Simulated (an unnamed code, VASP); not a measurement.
Two plane-wave programs on SnO

The input INCAR:

```
ALGO     = Normal         # electronic algorithm
DIPOL    = 0.5 0.5 0.408
EDIFF    = 1E-6           # SCF threshold, eV
ENCUT    = 520            # plane-wave cutoff, eV
GGA      = PE             # functional
GGA_COMPAT= F            
IDIPOL   = 3            
ISIF     = 2              # what is computed and relaxed
ISMEAR   = 0              # smearing method
IVDW     = 12             # dispersion correction
LASPH    = T              # aspherical terms in the spheres
LCHARG   = F              # write CHGCAR
LDIPOL   = T            
LREAL    = F              # projectors in reciprocal space
LWAVE    = F              # write WAVECAR
NBANDS   = 50             # bands
NELM     = 120            # most SCF steps
NELMDL   = -8           
PREC     = Accurate       # precision mode
SIGMA    = 0.05           # smearing width, eV
```

File KPOINTS:

```
k-points
0
Gamma
  7 7 1
```

The input POSCAR:

```
SnO
1.0
    3.8201708766      0.0000000000      0.0000000000
    0.0000000000      3.8201708766      0.0000000000
    0.0000000000      0.0000000000     22.2260720666
Sn O
4 4
Direct
    0.5000000000      0.0000000000      0.2024649244
    0.0000000000      0.5000000000      0.3087831270
    0.0000000000      1.0000000000      0.5067488308
   -0.5000000000      1.5000000000      0.6130670334
    0.0000000000      0.0000000000      0.2556240257
    0.5000000000      0.5000000000      0.2556240257
   -0.5000000000      1.0000000000      0.5599079321
    0.0000000000      1.5000000000      0.5599079321
```

Input for the unnamed code:

```yaml
crystal:
  lattice:
    - [3.8201708766, 0.0, 0.0]
    - [0.0, 3.8201708766, 0.0]
    - [0.0, 0.0, 22.2260720666]
  atoms:
    - { symbol: Sn, position: [0.5, 0.0, 0.2024649244] }
    - { symbol: O, position: [0.0, 0.0, 0.2556240257] }
    - { symbol: O, position: [0.5, 0.5, 0.2556240257] }
    - { symbol: Sn, position: [0.0, 0.5, 0.308783127] }
    - { symbol: Sn, position: [0.0, 1.0, 0.5067488308] }
    - { symbol: O, position: [-0.5, 1.0, 0.5599079321] }
    - { symbol: O, position: [0.0, 1.5, 0.5599079321] }
    - { symbol: Sn, position: [-0.5, 1.5, 0.6130670334] }
basis:
  ecutwfc: 420
kpoints:
  mp_grid: { grid: [7, 7, 1] }
hamiltonian:
  xc: pbe
  pseudopotentials: { kind: paw, paw: { folder: soft_1 } }
  dispersion: d3bj
scf:
  occupations: { method: gaussian, width: 0.05 }
output:
  forces: true
  eigenvalues: true
efield:
  axis: 3
  dipole_correction: true
  ramp_width: 0.04
```

Alike in both runs: task single point; functional PBE; dispersion D3(BJ); k mesh 7 × 7 × 1; occupations gaussian, width 0.05 eV; no spin polarisation.

|  | VASP | unnamed code |
| --- | --- | --- |
| version | VASP 6.6.1 | unnamed code |
| potentials or method | VASP PAW PBE potentials, release 64 (Sn_d, O) | scalar-relativistic, plane waves, PAW |
| plane-wave cutoff (eV) | 520 | 420 |
| valence electrons in the cell | 80 | 80 |

VASP gave:

- gap on the k mesh at the Fermi level (eV): 2.59
- least direct gap on the mesh (eV): 2.61
- rms of the force components (eV/Å): 0.049

Problem. Which values does the unnamed code return?

Solution. gap on the k mesh at the Fermi level (eV): 2.61; least direct gap on the mesh (eV): 2.65; rms of the force components (eV/Å): 0.016.

How long it took:

|  | unnamed code | VASP |
| --- | --- | --- |
| wall time | 54 s | not given |
| run on | 1 thread | 1 core |
| processor | Arm Neoverse N1 | virtual AMD Turin |
| launch command | `dft run input.yaml --threads 1 --pin off --max-ram 3072MiB --backend cpu --events-out ev --progress --plain --runs-dir out` | `mpirun -np 1 vasp_std > vasp.out` |

Each run was timed once on a host shared with other jobs, which can slow it. A run may also have computed things that aren't shown. The unnamed code was a development build. These times show the scale of the cost.
